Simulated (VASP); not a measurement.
# Al3Au (I4/mmm) in VASP: further runs, part 3 of 3

VASP 6.6.1. The steps go on from the part before.

## 6. Single point, PBEsol

This run uses another cell than the first one, of 15.91 Å³/atom.

Contents of INCAR:

```
  PREC = Accurate
  ENCUT = 520
  EDIFF = 1E-6
  ISMEAR = -1
  SIGMA = 0.05
  LREAL = False
  LASPH = True
  NELM = 100
  ALGO = Normal
  ISIF = 2
  LWAVE = False
  LCHARG = False
  GGA = PS
  NBANDS = 18
```

Contents of KPOINTS:

```
regular mesh
0
Gamma
  9 9 9
```

Contents of POSCAR:

```
Al3Au
1.0
   -1.9976937901      1.9976937901      3.9854772917
    1.9976937901     -1.9976937901      3.9854772917
    1.9976937901      1.9976937901     -3.9854772917
Au Al
1 3
Direct
    0.0000000000      0.0000000000      0.0000000000
    0.5000000000      0.5000000000      0.0000000000
    0.2500000000      0.7500000000      0.5000000000
    0.7500000000      0.2500000000      0.5000000000
```

Potentials or basis: VASP PAW PBE potentials, release 64 (Au, Al).

Started as:

```sh
$ cat potpaw_PBE.64/Au/POTCAR potpaw_PBE.64/Al/POTCAR > POTCAR
$ mpirun -np 1 vasp_std > vasp.out
```

OUTCAR:

```text
PREC = Accurate
   ENCUT = 520
   EDIFF = 1E-6
   ISMEAR = -1
   LREAL = False
   LASPH = True
   NELM = 100
   ISIF = 2
   GGA = PS

 ion  position               nearest neighbor table
   1  0.000  0.000  0.000-   4 2.82   3 2.82   3 2.82   4 2.82   3 2.82   4 2.82   4 2.82   3 2.82
                             2 2.83   2 2.83   2 2.83   2 2.83
   2  0.500  0.500  0.000-   3 2.82   4 2.82   3 2.82   4 2.82   3 2.82   4 2.82   3 2.82   4 2.82
                             1 2.83   1 2.83   1 2.83   1 2.83
   3  0.250  0.750  0.500-   1 2.82   2 2.82   1 2.82   2 2.82   1 2.82   2 2.82   1 2.82   2 2.82
                             4 2.83   4 2.83   4 2.83   4 2.83
   4  0.750  0.250  0.500-   2 2.82   1 2.82   1 2.82   2 2.82   1 2.82   2 2.82   2 2.82   1 2.82
                             3 2.83   3 2.83   3 2.83   3 2.83

  LATTYP: Found a body centered tetragonal cell.
 ALAT       =     3.9953875802
 C/A-ratio  =     1.9950391354

  Lattice vectors:

 A1 = (  -1.9976937901,   1.9976937901,   3.9854772917)
 A2 = (   1.9976937901,  -1.9976937901,   3.9854772917)
 A3 = (   1.9976937901,   1.9976937901,  -3.9854772917)

Analysis of symmetry for initial positions (statically):
=====================================================================
 Subroutine PRICEL returns:
 Original cell was already a primitive cell.

 Routine SETGRP: Setting up the symmetry group for a
 body centered tetragonal supercell.

 Subroutine GETGRP returns: Found 16 space group operations
 (whereof 16 operations were pure point group operations)
 out of a pool of 16 trial point group operations.

The static configuration has the point symmetry D_4h.

Analysis of symmetry for dynamics (positions and initial velocities):
=====================================================================
 Subroutine PRICEL returns:
 Original cell was already a primitive cell.

 Routine SETGRP: Setting up the symmetry group for a
[... 128 lines left out ...]
   IMIX   =      4    mixing-type and parameters
     AMIX     =   0.40;   BMIX     =  1.00
     AMIX_MAG =   1.60;   BMIX_MAG =  1.00
  volume/ion in A,a.u.               =      15.91       107.33
  Fermi-wavevector in a.u.,A,eV,Ry     =   1.113146  2.103541 16.858896  1.239094
  Thomas-Fermi vector in A             =   2.249728
   LORBIT       =      0    0 simple, 1 ext, 2 COOP (PROOUT), +10 PAW based schemes
   GGA     = PS    functional components
   LHFCALC =     F    Hartree Fock is set to
   AEXX    =    0.0000 exact exchange contribution
   IVDW    =     0    specifies the selected vdW correction
   LEPSILON=     F    determine dielectric tensor
   LRPA    =     F    only Hartree local field effects (RPA)
 non-spin polarized calculation
  energy-cutoff  :      520.00
  volume of cell :       63.62
 maximum number of plane-waves:      1750
   NGX = 19   NGY = 19   NGZ = 19

 number of electron      20.0000000 magnetization

 Free energy of the ion-electron system (eV)
  ---------------------------------------------------
  ext. energy  EPLUGINS =         0.00000000
  ---------------------------------------------------
  free energy    TOTEN  =       -16.74818492 eV

  energy without entropy =      -16.73784156  energy(sigma->0) =      -16.74301324

 E-fermi :   9.2683     XC(G=0): -11.1220

 val. band max:        9.2669729764   @ k =  -0.4444   0.1111  -0.0000
 cond. band min:       9.2748821758   @ k =  -0.1111  -0.3333   0.1111
 fundamental gap:      0.0079091994
 Fermi energy:         9.2682738139

 k-point     1 :       0.0000    0.0000    0.0000
  band No.  band energies     occupation
      1      -2.3312      2.00000
      2       2.9203      2.00000
      3       3.0163      2.00000
      4       3.2169      2.00000
      5       3.2169      2.00000
      6       3.7568      2.00000
[... 481 lines left out ...]
      5       3.3851      2.00000
      6       4.0774      2.00000
[... 10 lines left out ...]
     17      18.8678      0.00000
     18      20.0299      0.00000

 [... further k-points ...]

------------------------ aborting loop because EDIFF is reached ----------------------------------------

  FORCE on cell =-STRESS in cart. coord.  units (eV):
  Direction    XX          YY          ZZ          XY          YZ          ZX
  --------------------------------------------------------------------------------------
  -------------------------------------------------------------------------------------
  Total        0.7524154      0.7524154      0.7626414      0.0000000      0.0000000      0.0000000
  in kB       18.9482925     18.9482925     19.2058163      0.0000000      0.0000000      0.0000000
  external PRESSURE =      19.0341337 kB  Pullay stress =       0.0000000 kB

 VOLUME and BASIS-vectors are now :
 -----------------------------------------------------------------------------
  energy-cutoff  :      520.00
  volume of cell :       63.62
      direct lattice vectors                 reciprocal lattice vectors
    -1.997693790  1.997693790  3.985477292     0.000000000  0.250288609  0.125455488
     1.997693790 -1.997693790  3.985477292     0.250288609  0.000000000  0.125455488
     1.997693790  1.997693790 -3.985477292     0.250288609  0.250288609  0.000000000

 POSITION                                       TOTAL-FORCE (eV/Angst)
 -----------------------------------------------------------------------------------
      0.00000      0.00000      0.00000         0.000000     -0.000000     -0.000000
      0.00000      0.00000      3.98548         0.000000     -0.000000     -0.000000
      1.99769     -0.00000      1.99274        -0.000000     -0.000000      0.000000
     -0.00000      1.99769      1.99274         0.000000      0.000000      0.000000
 -----------------------------------------------------------------------------------
    total drift:                               -0.000000      0.000000      0.000000

  FREE ENERGIE OF THE ION-ELECTRON SYSTEM (eV)
  ---------------------------------------------------
  free  energy   TOTEN  =       -16.7481849236 eV

  energy  without entropy=      -16.7378415627  energy(sigma->0) =      -16.74301324
```

OSZICAR:

```text
N       E                     dE             d eps       ncg     rms          rms(c)
DAV:   1     0.562335114281E+02    0.56234E+02   -0.84450E+03  2764   0.954E+02
DAV:   2    -0.162737713704E+02   -0.72507E+02   -0.68198E+02  3116   0.167E+02
DAV:   3    -0.183499852121E+02   -0.20762E+01   -0.20524E+01  3354   0.255E+01
DAV:   4    -0.183642157001E+02   -0.14230E-01   -0.14222E-01  3168   0.242E+00
DAV:   5    -0.183643642389E+02   -0.14854E-03   -0.14854E-03  3210   0.268E-01    0.104E+01
DAV:   6    -0.169516403765E+02    0.14127E+01   -0.84047E+00  2848   0.269E+01    0.871E+00
DAV:   7    -0.167875229685E+02    0.16412E+00   -0.59405E-01  2806   0.814E+00    0.375E+00
DAV:   8    -0.167542200126E+02    0.33303E-01   -0.68828E-02  2970   0.184E+00    0.629E-01
DAV:   9    -0.167481961957E+02    0.60238E-02   -0.14486E-02  2970   0.125E+00    0.138E-01
DAV:  10    -0.167481895160E+02    0.66797E-05   -0.53771E-04  3086   0.186E-01    0.701E-02
DAV:  11    -0.167481868264E+02    0.26897E-05   -0.85449E-06  3112   0.221E-02    0.288E-02
DAV:  12    -0.167481852769E+02    0.15495E-05   -0.28082E-06  2906   0.136E-02    0.706E-03
DAV:  13    -0.167481849236E+02    0.35335E-06   -0.48762E-07  1522   0.740E-03
   1 F= -.16748185E+02 E0= -.16743013E+02  d E =-.103434E-01
```

It took 38 s on 1 thread of Intel Xeon 6975P-C (Granite Rapids), shared host; peak memory 0.25 GiB.

Results:

| Property | Result |
| --- | --- |
| Free energy | -16.7482 eV |
| Pressure | 1.9 GPa |
| Band gap on the k mesh | zero (bands 10 and 11 overlap by 3.08 eV) |

Caveat: the PAW data sets were made with another functional, which shifts forces and pressure a little; spin-orbit coupling is left out, which moves the levels of the heavy elements.

## 7. Summary

```tsv
cell	gap on the mesh (eV)	pressure (GPa)
a = 4.619 Å, angles 131.8, 131.8, 70.6°, 4 atoms	none	29.9
a = 4.694 Å, angles 131.8, 131.8, 70.6°, 4 atoms	none	19.9
a = 4.787 Å, angles 131.7, 131.7, 70.6°, 4 atoms	none	9.9
a = 4.844 Å, angles 131.7, 131.7, 70.7°, 4 atoms	none	4.9
a = 4.885 Å, angles 131.7, 131.7, 70.7°, 4 atoms	none	1.9
```

Alike in all rows: task single point; level PBEsol; potentials or basis VASP PAW PBE potentials, release 64 (Au, Al); no spin polarisation; k mesh 9 × 9 × 9; cutoff (eV) 520; smearing fermi-dirac 0.05 eV.

Caveats: the PAW data sets were made with another functional, which shifts forces and pressure a little; spin-orbit coupling is left out, which moves the levels of the heavy elements; the cell stands under pressure (at least some runs).

Absolute energies hang on the potentials; compare differences alone.

The gap in the log of VASP goes by the Fermi energy; the results here count the filled bands.